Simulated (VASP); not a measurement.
# BaTiO3 (P4mm) in VASP: single point with PBE+D3(BJ)

Aim: the single point of BaTiO3 with PBE+D3(BJ).

All numbers are computed with VASP 6.6.1; they aren't measurements. Logs are shortened: lines on timing, memory, paths and dates and some standing lists are left out, and cuts for length are marked.

## 1. The cell of the first run

The structure is tetragonal, space group P4mm (No. 99). Conventional cell: a = 3.973 Å, b = 3.973 Å, c = 4.094 Å, α = 90.00°, β = 90.00°, γ = 90.00°. Within 3.7 Å of Ba (site symmetry 4mm) lie 12 O at 2.79 to 2.92 Å and 8 Ti at 3.44 to 3.52 Å. Ti (site symmetry 4mm) has 6 O at 1.83 to 2.26 Å within 2.4 Å. Within 2.4 Å of O (site symmetry 4mm) lie 2 Ti at 1.83 to 2.26 Å. O (site symmetry 2mm) has 2 Ti at 1.99 Å within 2.6 Å.

## 2. Single point, PBE+D3(BJ)

File INCAR:

```
  ALGO = Normal
  EDIFF = 1E-6
  ENCUT = 600
  GGA = PE
  GGA_COMPAT = F
  ISIF = 2
  ISMEAR = 0
  IVDW = 12
  LASPH = T
  LCHARG = F
  LREAL = F
  LWAVE = F
  NBANDS = 28
  NELM = 120
  PREC = Accurate
  SIGMA = 0.02
```

File KPOINTS:

```
k-points
0
Gamma
  8 8 8
```

File POSCAR:

```
BaTiO3
1.0
    3.9731885113      0.0000000000      0.0000000000
    0.0000000000      3.9731885113      0.0000000000
    0.0000000000      0.0000000000      4.0940973402
Ba Ti O
1 1 3
Direct
    0.0000000000      0.0000000000     -0.0039302908
    0.5000000000      0.5000000000      0.4792109479
    0.5000000000      0.5000000000      0.0314705567
    0.5000000000      0.0000000000      0.5181243930
    0.0000000000      0.5000000000      0.5181243930
```

Potentials or basis: VASP PAW PBE potentials, release 64 (Ba_sv, Ti_sv, O).

On the command line:

```
$ cat potpaw_PBE.64/Ba_sv/POTCAR potpaw_PBE.64/Ti_sv/POTCAR potpaw_PBE.64/O/POTCAR > POTCAR
$ mpirun -np 1 vasp_std > vasp.out
```

OUTCAR:

```text
EDIFF = 1E-6
   ENCUT = 600
   GGA = PE
   ISIF = 2
   ISMEAR = 0
   IVDW = 12
   LASPH = T
   LREAL = F
   NELM = 120
   PREC = Accurate
 IVDW          = 12

 ion  position               nearest neighbor table
   1  0.000  0.000  0.996-   4 2.79   5 2.79   5 2.79   4 2.79   3 2.81   3 2.81   3 2.81   3 2.81
                             4 2.92   5 2.92   5 2.92   4 2.92   2 3.44   2 3.44   2 3.44   2 3.44
   2  0.500  0.500  0.479-   3 1.83   4 1.99   5 1.99   4 1.99   5 1.99   3 2.26   1 3.44   1 3.44
                             1 3.44   1 3.44   1 3.52   1 3.52   1 3.52   1 3.52
   3  0.500  0.500  0.031-   2 1.83   2 2.26   1 2.81   1 2.81   1 2.81   1 2.81
   4  0.500  0.000  0.518-   2 1.99   2 1.99   1 2.79   1 2.79   1 2.92   1 2.92
   5  0.000  0.500  0.518-   2 1.99   2 1.99   1 2.79   1 2.79   1 2.92   1 2.92

  LATTYP: Found a simple tetragonal cell.
 ALAT       =     3.9731885113
 C/A-ratio  =     1.0304311836

  Lattice vectors:

 A1 = (   3.9731885113,   0.0000000000,   0.0000000000)
 A2 = (   0.0000000000,   3.9731885113,   0.0000000000)
 A3 = (   0.0000000000,   0.0000000000,   4.0940973402)

Analysis of symmetry for initial positions (statically):
=====================================================================
 Subroutine PRICEL returns:
 Original cell was already a primitive cell.

 Routine SETGRP: Setting up the symmetry group for a
 simple tetragonal supercell.

 Subroutine GETGRP returns: Found  8 space group operations
 (whereof  8 operations were pure point group operations)
 out of a pool of 16 trial point group operations.

The static configuration has the point symmetry C_4v.

Analysis of symmetry for dynamics (positions and initial velocities):
=====================================================================
 Subroutine PRICEL returns:
 Original cell was already a primitive cell.

 Routine SETGRP: Setting up the symmetry group for a
 simple tetragonal supercell.

 Subroutine GETGRP returns: Found  8 space group operations
 (whereof  8 operations were pure point group operations)
 out of a pool of 16 trial point group operations.

The dynamic configuration has the point symmetry C_4v.

 Subroutine INISYM returns: Found  8 space group operations
 (whereof  8 operations are pure point group operations),
 and found     1 'primitive' translations

----------------------------------------------------------------------------------------

                                     Primitive cell

  volume of cell :      64.6303

  direct lattice vectors                    reciprocal lattice vectors
     3.973188511  0.000000000  0.000000000     0.251687026  0.000000000  0.000000000
     0.000000000  3.973188511  0.000000000     0.000000000  0.251687026  0.000000000
     0.000000000  0.000000000  4.094097340     0.000000000  0.000000000  0.244254085

  length of vectors
     3.973188511  3.973188511  4.094097340     0.251687026  0.251687026  0.244254085

  position of ions in fractional coordinates (direct lattice)
     0.000000000  0.000000000  0.996069709
     0.500000000  0.500000000  0.479210948
     0.500000000  0.500000000  0.031470557
     0.500000000  0.000000000  0.518124393
     0.000000000  0.500000000  0.518124393

  ion indices of the primitive-cell ions
   primitive index   ion index
                 1           1
                 2           2
                 3           3
                 4           4
                 5           5

----------------------------------------------------------------------------------------

 KPOINTS: k-points

Automatic generation of k-mesh.
 Grid dimensions read from file:
 generate k-points for:    8    8    8

 Generating k-lattice:

  Cartesian coordinates                     Fractional coordinates (reciprocal lattice)
     0.031460878  0.000000000  0.000000000     0.125000000  0.000000000  0.000000000
     0.000000000  0.031460878  0.000000000     0.000000000  0.125000000  0.000000000
     0.000000000  0.000000000  0.030531761     0.000000000  0.000000000  0.125000000

  Length of vectors
     0.031460878  0.031460878  0.030531761

  Shift w.r.t. Gamma in fractional coordinates (k-lattice)
     0.000000000  0.000000000  0.000000000

 Subroutine IBZKPT returns following result:
 ===========================================

 Found     75 irreducible k-points:

 Following reciprocal coordinates:
            Coordinates               Weight
  0.000000  0.000000  0.000000      1.000000
  0.125000  0.000000  0.000000      4.000000
  0.250000  0.000000  0.000000      4.000000
  0.375000  0.000000  0.000000      4.000000
  0.500000  0.000000  0.000000      2.000000
  0.125000  0.125000  0.000000      4.000000
[... 16 lines left out ...]
  0.375000  0.125000  0.125000     16.000000
  0.500000  0.125000  0.125000      8.000000
 [... further k-points ...]
   k-points           NKPTS =     75   k-points in BZ     NKDIM =     75   number of bands    NBANDS=     28
   number of dos      NEDOS =    301   number of ions     NIONS =      5
   total plane-waves  NPLWV =  36864
   dimension x,y,z NGX =    32 NGY =   32 NGZ =   36
   dimension x,y,z NGXF=    64 NGYF=   64 NGZF=   72
   ions per type =               1   1   3
   NGX,Y,Z   is equivalent  to a cutoff of  13.39, 13.39, 14.62 a.u.
   NGXF,Y,Z  is equivalent  to a cutoff of  26.78, 26.78, 29.24 a.u.
 SYSTEM =  unknown system
   PREC   = accura    normal or accurate (medium, high low for compatibility)
   ISTART =      0    job   : 0-new  1-cont  2-samecut
   ICHARG =      2    charge: 1-file 2-atom 10-const
   ISPIN  =      1    spin polarized calculation?
   LNONCOLLINEAR =      F non collinear calculations
   LSORBIT =      F    spin-orbit coupling
   LASPH  =      T    aspherical Exc in radial PAW
   ENCUT  =  600.0 eV  44.10 Ry    6.64 a.u.   7.94  7.94  8.18*2*pi/ulx,y,z
   NELM   =    120;   NELMIN=  2; NELMDL= -5     # of ELM steps
   EDIFF  = 0.1E-05   stopping-criterion for ELM
   LREAL  =      F    real-space projection
   EDIFFG = 0.1E-04   stopping-criterion for IOM
   NSW    =      0    number of steps for IOM
   IBRION =     -1    ionic relax: 0-MD 1-quasi-New 2-CG
   NFREE  =      0    steps in history (QN), initial steepest desc. (CG)
   ISIF   =      2    stress and relaxation
   ISYM   =      2    0-nonsym 1-usesym 2-fastsym
   POTIM  = 0.5000    time-step for ionic-motion
   TEBEG  =    0.0;   TEEND  =   0.0 temperature during run
   PSTRESS=    0.0 pullay stress
   NELECT =      40.0000    total number of electrons
   NUPDOWN=      -1.0000    fix difference up-down
   EMIN   =  10.00;   EMAX   =-10.00  energy-range for DOS
   EFERMI =   0.00;   METHOD = LEGACY
   ISMEAR =     0;   SIGMA  =   0.02  broadening in eV -4-tet -1-fermi 0-gaus
   EFERMI_NEDOS =   21; number of points for ismear=-14 and -15
   IALGO  =     38    algorithm
   IMIX   =      4    mixing-type and parameters
     AMIX     =   0.40;   BMIX     =  1.00
     AMIX_MAG =   1.60;   BMIX_MAG =  1.00
  volume/ion in A,a.u.               =      12.93        87.23
  Fermi-wavevector in a.u.,A,eV,Ry     =   1.395134  2.636421 26.482373  1.946400
  Thomas-Fermi vector in A             =   2.518616
   LORBIT       =      0    0 simple, 1 ext, 2 COOP (PROOUT), +10 PAW based schemes
   GGA     = PE    functional components
   LHFCALC =     F    Hartree Fock is set to
   AEXX    =    0.0000 exact exchange contribution
   IVDW    =    12    specifies the selected vdW correction
   LEPSILON=     F    determine dielectric tensor
   LRPA    =     F    only Hartree local field effects (RPA)
 non-spin polarized calculation
 Gauss-broadening in eV      SIGMA  =   0.02
  energy-cutoff  :      600.00
  volume of cell :       64.63
 maximum number of plane-waves:      2208
 NGX is ok and might be reduce to    32

 number of electron      39.9999987 magnetization

 Free energy of the ion-electron system (eV)
  ---------------------------------------------------
  ext. energy  EPLUGINS =         0.00000000
  ---------------------------------------------------
  free energy    TOTEN  =       -40.00929720 eV

  energy without entropy =      -40.00929720  energy(sigma->0) =      -40.00929720

 E-fermi :   4.0637     XC(G=0): -11.2025

 val. band max:        3.9046244344   @ k =   0.5000   0.5000   0.5000
 cond. band min:       5.7114471886   @ k =   0.0000   0.0000   0.0000
 fundamental gap:      1.8068227543
 Fermi energy:         4.0637457166

 k-point     1 :       0.0000    0.0000    0.0000
  band No.  band energies     occupation
      1     -52.6670      2.00000
      2     -28.9692      2.00000
      3     -28.8785      2.00000
      4     -28.8785      2.00000
      5     -21.0966      2.00000
      6     -13.1021      2.00000
[... 20 lines left out ...]
     27       8.9780      0.00000
     28      11.0145      0.00000

 k-point     2 :       0.1250    0.0000    0.0000
  band No.  band energies     occupation
      1     -52.6668      2.00000
      2     -28.9689      2.00000
      3     -28.8870      2.00000
      4     -28.8782      2.00000
      5     -21.0790      2.00000
      6     -13.1104      2.00000
[... 20 lines left out ...]
     27       9.2790      0.00000
     28      11.3924      0.00000

 k-point     3 :       0.2500    0.0000    0.0000
  band No.  band energies     occupation
      1     -52.6664      2.00000
      2     -28.9681      2.00000
      3     -28.9072      2.00000
      4     -28.8775      2.00000
      5     -21.0360      2.00000
      6     -13.1761      2.00000
[... 20 lines left out ...]
     27      10.0295      0.00000
     28      12.0821      0.00000

 k-point     4 :       0.3750    0.0000    0.0000
  band No.  band energies     occupation
      1     -52.6660      2.00000
      2     -28.9673      2.00000
      3     -28.9273      2.00000
      4     -28.8767      2.00000
      5     -20.9920      2.00000
      6     -13.2817      2.00000
[... 578 lines left out ...]
     27      10.4283      0.00000
     28      12.0220      0.00000

 k-point    23 :       0.3750    0.1250    0.1250
  band No.  band energies     occupation
      1     -52.6658      2.00000
      2     -28.9727      2.00000
      3     -28.9265      2.00000
      4     -28.8847      2.00000
      5     -20.9704      2.00000
      6     -13.1595      2.00000
[... 20 lines left out ...]
     27      11.3018      0.00000
     28      12.3631      0.00000

 k-point    24 :       0.5000    0.1250    0.1250
  band No.  band energies     occupation
      1     -52.6656      2.00000
      2     -28.9724      2.00000
      3     -28.9347      2.00000
      4     -28.8844      2.00000
      5     -20.9537      2.00000
      6     -13.1946      2.00000
[... 20 lines left out ...]
     27      11.6876      0.00000
     28      12.5072      0.00000

 [... further k-points ...]

------------------------ aborting loop because EDIFF is reached ----------------------------------------

 Edisp (eV)   -1.31434

 E8    (eV) :    -0.5977

  FORCE on cell =-STRESS in cart. coord.  units (eV):
  Direction    XX          YY          ZZ          XY          YZ          ZX
  --------------------------------------------------------------------------------------
  -------------------------------------------------------------------------------------
  Total       0.63739     0.63739     0.63931     0.00000     0.00000     0.00000
  in kB      15.80089    15.80089    15.84838     0.00000     0.00000     0.00000
  external pressure =       15.82 kB  Pullay stress =        0.00 kB

 VOLUME and BASIS-vectors are now :
 -----------------------------------------------------------------------------
  energy-cutoff  :      600.00
  volume of cell :       64.63
      direct lattice vectors                 reciprocal lattice vectors
     3.973188511  0.000000000  0.000000000     0.251687026  0.000000000  0.000000000
     0.000000000  3.973188511  0.000000000     0.000000000  0.251687026  0.000000000
     0.000000000  0.000000000  4.094097340     0.000000000  0.000000000  0.244254085

 POSITION                                       TOTAL-FORCE (eV/Angst)
 -----------------------------------------------------------------------------------
      0.00000      0.00000      4.07801         0.000000      0.000000      0.036629
      1.98659      1.98659      1.96194        -0.000000      0.000000      0.064514
      1.98659      1.98659      0.12884         0.000000     -0.000000     -0.063898
      1.98659      0.00000      2.12125         0.000000      0.000000     -0.018622
      0.00000      1.98659      2.12125         0.000000      0.000000     -0.018622
 -----------------------------------------------------------------------------------
    total drift:                                0.000000     -0.000000      0.000331

  FREE ENERGIE OF THE ION-ELECTRON SYSTEM (eV)
  ---------------------------------------------------
  free  energy   TOTEN  =       -41.3236372178 eV

  energy  without entropy=      -41.3236372178  energy(sigma->0) =      -41.32363722
```

Wall time 2.1 min (1 thread of Intel Xeon 8481C, shared host); peak memory 0.31 GiB.

What came out:

```yaml
Free_energy: -41.3236 eV
Pressure: 1.6 GPa
Largest_force: 0.065 eV/Å
Band_gap_on_the_k_mesh: 1.81 eV (least direct gap 2.27 eV)
Dispersion_energy_per_atom: -0.263 eV
```

Forces in eV/Å, atoms in the order of the input:
```
Ba   0.000  0.000  0.037
Ti   0.000  0.000  0.065
O    0.000  0.000 -0.064
O    0.000  0.000 -0.019
O    0.000  0.000 -0.019
```

Caveat: spin-orbit coupling is left out, which moves the levels of the heavy elements.
